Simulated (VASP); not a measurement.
A run of VASP 6.6.1 is set up as follows.

File INCAR:

```
PREC = Accurate
ENCUT = 520
EDIFF = 1E-6
ISMEAR = 0
SIGMA = 0.02
LREAL = F
LASPH = T
NELM = 60
ALGO = Normal
ISIF = 2
LWAVE = F
LCHARG = F
LDIPOL = T
IDIPOL = 3
DIPOL = 0.5 0.5 0.500
GGA = PE
IVDW = 12
NBANDS = 18
```

Contents of KPOINTS:

```
regular mesh
0
Gamma
  10 8 1
```

POSCAR

```
P
1.0
    3.5269200069      0.0000000000      0.0000000000
    0.0000000000      4.7498962803      0.0000000000
    0.0000000000      0.0000000000     30.3367099941
P
4
Direct
    0.5000000000      0.9044939159      0.4660192293
    0.0000000000      0.5955060841      0.4660192293
    0.5000000000      0.0955060841      0.5339807707
    0.0000000000      0.4044939159      0.5339807707
```

Potentials or basis: VASP PAW PBE potentials, release 64 (P).

Run with:

```console
$ cat potpaw_PBE.64/P/POTCAR > POTCAR
$ mpirun -np 1 vasp_std > vasp.out
```

**Question.** Estimate the dispersion energy per atom.

**Answer.** -0.215 eV.

**Question.** Estimate the largest force.

**Answer.** 0.039 eV/Å.

**Question.** Estimate the band gap on the k mesh.

**Answer.** 0.91 eV.

Forces on the atoms (eV/Å):
```
P    0.000 -0.013  0.037
P    0.000  0.013  0.037
P    0.000  0.013 -0.037
P    0.000 -0.013 -0.037
```

Caveat: the cell differs from its parent crystal (biaxial strain +0.070, then relaxed in part).

Cost: the PBE+D3(BJ) single point behind this (4 atoms in its input) took 4.1 min on one MPI rank of AMD EPYC 9R45 (Zen 5). The host was shared with other jobs, which can slow a run.
